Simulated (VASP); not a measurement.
# Ca (I4/mmm) in VASP: further runs, part 2 of 2

VASP 6.6.1. Earlier steps stand in the parts before.

### Step 3. Single point, r2SCAN (strain +0.015 along x and y, +0.030 along z)

Input file POSCAR:

```
Ca
1.0
   -2.2736000000      2.2736000000      2.3072000000
    2.2736000000     -2.2736000000      2.3072000000
    2.2736000000      2.2736000000     -2.3072000000
Ca
1
Direct
    0.0000000000      0.0000000000      0.0000000000
```

Input file INCAR.step1:

```
SYSTEM = Ca
ALGO     = Normal         ! electronic algorithm
EDIFF    = 1E-4           ! SCF threshold, eV
ENCUT    = 520            ! plane-wave cutoff, eV
GGA      = PE             ! functional
ISMEAR   = 0              ! smearing method
LASPH    = .True.         ! aspherical terms in the spheres
LCHARG   = .False.        ! write CHGCAR
LREAL    = .False.        ! projectors in reciprocal space
LWAVE    = .True.         ! write WAVECAR
NBANDS   = 11             ! bands
NELM     = 80             ! most SCF steps
PREC     = Accurate       ! precision mode
SIGMA    = 0.15           ! smearing width, eV
```

Input file INCAR.step2:

```
SYSTEM = Ca
ALGO     = Normal         ! electronic algorithm
EDIFF    = 1E-7           ! SCF threshold, eV
ENCUT    = 520            ! plane-wave cutoff, eV
ISIF     = 2              ! what is computed and relaxed
ISMEAR   = 0              ! smearing method
ISTART   = 1            
LASPH    = .True.         ! aspherical terms in the spheres
LCHARG   = .False.        ! write CHGCAR
LMIXTAU  = .True.       
LREAL    = .False.        ! projectors in reciprocal space
LWAVE    = .False.        ! write WAVECAR
METAGGA  = R2SCAN         ! meta-GGA
NBANDS   = 11             ! bands
NELM     = 80             ! most SCF steps
PREC     = Accurate       ! precision mode
SIGMA    = 0.15           ! smearing width, eV
```

Input file KPOINTS:

```
k-points
0
Gamma
  16 16 16
  0 0 0
```

Potentials or basis: VASP PAW PBE potentials, release 64 (Ca_sv).

On the command line:

```console
cat potpaw_PBE.64/Ca_sv/POTCAR > POTCAR
cp INCAR.step1 INCAR
mpirun -np 1 vasp_std > vasp.out
cp INCAR.step2 INCAR
mpirun -np 1 vasp_std > vasp.out
```

Run time: 7.4 min. Hardware: 1 thread of Intel Xeon Platinum 8559C (Emerald Rapids), shared host; peak memory 0.31 GiB.

The run converged. Its results:

```yaml
Free_energy: -7.0053 eV
Pressure: -1.4 GPa
Band_gap_on_the_k_mesh: zero (bands 5 and 6 overlap by 0.61 eV)
```

Levels at points of the mesh, in eV from the Fermi level:
| k point | band 1 | band 2 | band 3 | band 4 | band 5 | band 6 | band 7 | band 8 | band 9 | band 10 |
| --- | --- | --- | --- | --- | --- | --- | --- | --- | --- | --- |
| (0.00, 0.00, 0.00) | -44.13 | -24.17 | -24.17 | -24.17 | -4.10 | 2.46 | 2.46 | 2.53 | 3.42 | 3.49 |
| (0.50, 0.00, 0.00) | -44.13 | -24.26 | -24.20 | -24.17 | -0.81 | -0.24 | 1.59 | 3.33 | 3.70 | 4.37 |
| (0.50, 0.50, 0.00) | -44.13 | -24.26 | -24.20 | -24.17 | -0.77 | -0.19 | 1.51 | 3.40 | 3.72 | 4.38 |
| (0.50, 0.50, 0.50) | -44.12 | -24.24 | -24.24 | -24.24 | 0.25 | 0.29 | 3.54 | 3.78 | 3.78 | 4.17 |

Caveat: the cell differs from its parent crystal (strain +0.015 along x and y, +0.030 along z); the PAW data sets were made with another functional, which shifts forces and pressure a little.

### Step 4. Single point, r2SCAN (strain +0.000 along x and y, -0.015 along z)

Input file POSCAR:

```
Ca
1.0
   -2.2400000000      2.2400000000      2.2064000000
    2.2400000000     -2.2400000000      2.2064000000
    2.2400000000      2.2400000000     -2.2064000000
Ca
1
Direct
    0.0000000000      0.0000000000      0.0000000000
```

Input file INCAR.step1:

```
ALGO = Normal
EDIFF = 1E-4
ENCUT = 520
GGA = PE
ISMEAR = 0
LASPH = True
LCHARG = False
LREAL = False
LWAVE = True
NBANDS = 11
NELM = 80
PREC = Accurate
SIGMA = 0.15
```

Input file INCAR.step2:

```
ALGO = Normal
EDIFF = 1E-7
ENCUT = 520
ISIF = 2
ISMEAR = 0
ISTART = 1
LASPH = True
LCHARG = False
LMIXTAU = True
LREAL = False
LWAVE = False
METAGGA = R2SCAN
NBANDS = 11
NELM = 80
PREC = Accurate
SIGMA = 0.15
```

Input file KPOINTS:

```
k-points
0
Gamma
  16 16 16
```

Potentials or basis: VASP PAW PBE potentials, release 64 (Ca_sv).

On the command line:

```console
cat potpaw_PBE.64/Ca_sv/POTCAR > POTCAR
cp INCAR.step1 INCAR
mpirun -np 1 vasp_std > vasp.out
cp INCAR.step2 INCAR
mpirun -np 1 vasp_std > vasp.out
```

OUTCAR:

```text
EDIFF = 1E-7
   ENCUT = 520
   ISIF = 2
   ISMEAR = 0
   ISTART = 1
   LASPH = True
   LREAL = False
   METAGGA = R2SCAN
   NELM = 80
   PREC = Accurate

 ion  position               nearest neighbor table
   1  0.000  0.000  0.000-

  LATTYP: Found a body centered tetragonal cell.
 ALAT       =     4.4800000000
 C/A-ratio  =     0.9850000000

  Lattice vectors:

 A1 = (  -2.2400000000,   2.2400000000,   2.2064000000)
 A2 = (   2.2400000000,  -2.2400000000,   2.2064000000)
 A3 = (   2.2400000000,   2.2400000000,  -2.2064000000)

Analysis of symmetry for initial positions (statically):
=====================================================================
 Subroutine PRICEL returns:
 Original cell was already a primitive cell.

 Routine SETGRP: Setting up the symmetry group for a
 body centered tetragonal supercell.

 Subroutine GETGRP returns: Found 16 space group operations
 (whereof 16 operations were pure point group operations)
 out of a pool of 16 trial point group operations.

The static configuration has the point symmetry D_4h.

Analysis of symmetry for dynamics (positions and initial velocities):
[... 161 lines left out ...]
 cond. band min:       1.8578944852   @ k =   0.5000   0.5000   0.2500
 fundamental gap:      0.0071354393
 Fermi energy:         1.8561786126

 k-point     1 :       0.0000    0.0000    0.0000
  band No.  band energies     occupation
      1     -42.0941      2.00000
      2     -22.1263      2.00000
      3     -22.1247      2.00000
      4     -22.1246      2.00000
      5      -2.3852      2.00000
      6       4.4045      0.00000
      7       4.4744      0.00000
      8       4.4744      0.00000
      9       5.4525      0.00000
     10       5.5380      0.00000
     11      12.3344      0.00000
[... 309 lines left out ...]
 k-point    24 :      -0.0625    0.0625    0.0000
  band No.  band energies     occupation
      1     -42.0936      2.00000
      2     -22.1295      2.00000
      3     -22.1279      2.00000
      4     -22.1246      2.00000
      5      -2.3138      2.00000
      6       4.3765      0.00000
      7       4.4296      0.00000
      8       4.5269      0.00000
      9       5.3955      0.00000
     10       5.5366      0.00000
     11      12.2214      0.00000

 [... further k-points ...]
[... 5 lines left out ...]
  --------------------------------------------------------------------------------------
  -------------------------------------------------------------------------------------
  Total       -0.0954174     -0.0954174     -0.0915887      0.0000000      0.0000000      0.0000000
  in kB       -3.4522162     -3.4522162     -3.3136930      0.0000000      0.0000000      0.0000000
  external PRESSURE =      -3.4060418 kB  Pullay stress =       0.0000000 kB

 VOLUME and BASIS-vectors are now :
 -----------------------------------------------------------------------------
  energy-cutoff  :      520.00
  volume of cell :       44.28
      direct lattice vectors                 reciprocal lattice vectors
    -2.240000000  2.240000000  2.206400000     0.000000000  0.223214286  0.226613488
     2.240000000 -2.240000000  2.206400000     0.223214286  0.000000000  0.226613488
     2.240000000  2.240000000 -2.206400000     0.223214286  0.223214286  0.000000000

 POSITION                                       TOTAL-FORCE (eV/Angst)
 -----------------------------------------------------------------------------------
      0.00000      0.00000      0.00000        -0.000000      0.000000     -0.000000
 -----------------------------------------------------------------------------------
    total drift:                               -0.000000     -0.000000      0.000000

  FREE ENERGIE OF THE ION-ELECTRON SYSTEM (eV)
  ---------------------------------------------------
  free  energy   TOTEN  =        -7.0238707446 eV

  energy  without entropy=       -7.0082246629  energy(sigma->0) =       -7.01604770
```

OUTCAR.step1:

```text
EDIFF = 1E-4
   ENCUT = 520
   GGA = PE
   ISMEAR = 0
   LASPH = True
   LREAL = False
[... 552 lines left out ...]

 POSITION                                       TOTAL-FORCE (eV/Angst)
 -----------------------------------------------------------------------------------
      0.00000      0.00000      0.00000         0.000000      0.000000     -0.000000
 -----------------------------------------------------------------------------------
    total drift:                               -0.000000     -0.000000      0.000000

  FREE ENERGIE OF THE ION-ELECTRON SYSTEM (eV)
  ---------------------------------------------------
  free  energy   TOTEN  =        -1.9174004392 eV

  energy  without entropy=       -1.8991935538  energy(sigma->0) =       -1.90829700
```

Run time: 15 min. Hardware: 1 thread of AMD EPYC 7R43 (Zen 3), shared host; peak memory 0.27 GiB.

What came out:

- Free energy: -7.0239 eV
- Pressure: -0.3 GPa
- Band gap on the k mesh: zero (bands 5 and 6 overlap by 0.59 eV)

Caveat: the cell differs from its parent crystal (strain +0.000 along x and y, -0.015 along z); the PAW data sets were made with another functional, which shifts forces and pressure a little.

### Step 5. Single point, r2SCAN (strain -0.015 along x and y, +0.015 along z)

Input file POSCAR:

```
Ca
1.0
   -2.2064000000      2.2064000000      2.2736000000
    2.2064000000     -2.2064000000      2.2736000000
    2.2064000000      2.2064000000     -2.2736000000
Ca
1
Direct
    0.0000000000      0.0000000000      0.0000000000
```

Input file INCAR.step1:

```
PREC = Accurate
ENCUT = 520
ISMEAR = 0
SIGMA = 0.15
LREAL = False
LASPH = True
NELM = 80
NBANDS = 11
GGA = PE
ALGO = Normal
EDIFF = 1E-4
LWAVE = True
LCHARG = False
```

Input file INCAR.step2:

```
PREC = Accurate
ENCUT = 520
EDIFF = 1E-6
ISMEAR = 0
SIGMA = 0.15
LREAL = False
LASPH = True
NELM = 80
ALGO = Normal
ISIF = 2
LWAVE = False
LCHARG = False
METAGGA = R2SCAN
LMIXTAU = True
NBANDS = 11
ISTART = 1
```

Input file KPOINTS:

```
regular mesh
0
Gamma
  16 16 16
```

On the command line:

```console
cat potpaw_PBE.64/Ca_sv/POTCAR > POTCAR
cp INCAR.step1 INCAR
mpirun -np 1 vasp_std > vasp.out
cp INCAR.step2 INCAR
mpirun -np 1 vasp_std > vasp.out
```

Wall time 8.7 min (1 thread of AMD EPYC 7R43 (Zen 3), shared host); peak memory 0.27 GiB.

Results (log left out):

- Free energy: -7.0240 eV
- Pressure: -0.3 GPa
- Band gap on the k mesh: zero (bands 5 and 6 overlap by 0.58 eV)

Levels at points of the mesh, in eV from the Fermi level:
| k point | band 3 | band 4 | band 5 | band 6 | band 7 | band 8 |
| --- | --- | --- | --- | --- | --- | --- |
| (0.00, 0.00, 0.00) | -23.98 | -23.98 | -4.24 | 2.55 | 2.55 | 2.69 |
| (0.50, 0.00, 0.00) | -24.02 | -23.98 | -0.86 | -0.21 | 1.65 | 3.48 |
| (0.50, 0.50, 0.00) | -24.02 | -23.98 | -0.79 | -0.10 | 1.48 | 3.65 |
| (0.50, 0.50, 0.50) | -24.07 | -24.07 | 0.15 | 0.22 | 3.64 | 4.16 |

Caveat: the cell differs from its parent crystal (strain -0.015 along x and y, +0.015 along z); the PAW data sets were made with another functional, which shifts forces and pressure a little.

### Step 6. Summary

```tsv
cell	gap on the mesh (eV)	pressure (GPa)
a = 3.958 Å, angles 108.7, 108.7, 111.1°, 1 atom	none	-1.4
a = 3.957 Å, angles 109.9, 109.9, 108.7°, 1 atom	none	-1.4
a = 3.860 Å, angles 109.1, 109.1, 110.3°, 1 atom	none	-0.3
a = 3.861 Å, angles 110.3, 110.3, 107.8°, 1 atom	none	-0.3
```

Alike in all rows: task single point; level r2SCAN; potentials or basis VASP PAW PBE potentials, release 64 (Ca_sv); no spin polarisation; k mesh 16 × 16 × 16; cutoff (eV) 520; smearing gaussian 0.15 eV.

Caveats: the PAW data sets were made with another functional, which shifts forces and pressure a little.

Total energies depend on the potentials used, so only differences within one code and one set of settings carry meaning.
